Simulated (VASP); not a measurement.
Here is a VASP 6.6.1 calculation.

The input INCAR:

```
SYSTEM = MgBrF
  PREC = Accurate
  ENCUT = 520
  EDIFF = 1E-6
  ISMEAR = 0
  SIGMA = 0.01
  LREAL = .False.
  LASPH = .True.
  NELM = 100
  ALGO = Normal
  ISIF = 2
  LWAVE = .False.
  LCHARG = .True.
  LDIPOL = .True.
  IDIPOL = 3
  DIPOL = 0.5 0.5 0.310
  GGA = PE
  LELF = .True.
  LVHAR = .True.
  LVACPOTAV = .True.
  NBANDS = 15
```

Contents of KPOINTS:

```
regular mesh
0
Gamma
  12 12 1
  0 0 0
```

The input POSCAR:

```
MgBrF
1.0
    3.4836060216      0.0000000000      0.0000000000
   -1.7418030108      3.0168913115      0.0000000000
    0.0000000000      0.0000000000     28.9875577360
Mg F Br
1 1 1
Direct
    0.0000000000      0.0000000000      0.3196952273
    0.3333333333      0.6666666667      0.3479927657
    0.6666666667      0.3333333333      0.2637461157
```

Potentials or basis: VASP PAW PBE potentials, release 64 (Mg, F, Br).

Command:

```console
$ cat potpaw_PBE.64/Mg/POTCAR potpaw_PBE.64/F/POTCAR potpaw_PBE.64/Br/POTCAR > POTCAR
$ mpirun -np 1 vasp_std > vasp.out
```

Q: What does it give for the band gap on the k mesh?

A: 2.88 eV, direct.

Q: Predict the largest force.

A: 0.183 eV/Å.

Forces on the atoms (eV/Å):
```
Mg   0.000  0.000  0.055
F    0.000  0.000  0.128
Br   0.000  0.000 -0.183
```

Timing: the PBE single point behind this (3 atoms in its input) needed 2.8 min of wall time on one MPI rank of Intel Xeon Platinum 8259CL (Skylake/Cascade Lake). The host was shared with other jobs.
